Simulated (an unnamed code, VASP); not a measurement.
ZrZnN in VASP and in the unnamed code

```
Zr Zn N
1.0
     3.00678    0.00000    0.00000
     0.00000    3.00678    0.00000
     0.00000    0.00000    7.61211
Zr Zn N
2 2 2
Direct
  0.00000 0.50000 0.33500
  0.50000 0.00000 0.66500
  0.00000 0.50000 0.90000
  0.50000 0.00000 0.10000
  0.00000 0.50000 0.61700
  0.50000 0.00000 0.38300
```

Change from the starting cell: species swapped into the TaMoN type (P4/nmm, No. 129).

Alike in both runs: task relaxation of cell and atoms; functional PBE; k mesh 6 × 6 × 2; occupations gaussian, width 0.1 eV; no spin polarisation.

|  | VASP | unnamed code |
| --- | --- | --- |
| version | VASP 6.6.1 | unnamed code |
| potentials or method | VASP PAW PBE potentials, release 64 (Zr_sv, Zn, N), cutoff 600 eV | scalar-relativistic, plane waves, PAW |
| valence electrons in the cell | 58 | 58 |

The unnamed code gave:

| Quantity | Value |
| --- | --- |
| gap on the k mesh at the Fermi level, each at its own relaxed structure (eV) | none |
| relaxed volume (Å³/atom) | 13.44 |
| relaxed cell length with the largest relative difference (Å) | 7.736 |

Question: Estimate VASP's values.

Answer: gap on the k mesh at the Fermi level, each at its own relaxed structure (eV): none; relaxed volume (Å³/atom): 13.46; relaxed cell length with the largest relative difference (Å): 7.746.

A gap of «none» marks a metal or a gap that the smearing closes.

The k mesh is coarse, so the values compare programs but aren't converged. Noted on VASP's run: the volume moved by over 15 %.

Cost of the runs:

- unnamed code: 47 s of wall time on 1 thread of an Arm Neoverse V1, started by `dft run input.yaml --threads 1 --pin off --max-ram 2560MiB --backend cpu --events-out ev --progress --plain --runs-dir out`.

Each time is that of a single run on a host shared with other jobs, which can slow it. The unnamed code's time covers its whole relaxation, of 9 steps. The unnamed code was a development build. These times show the scale of the cost.
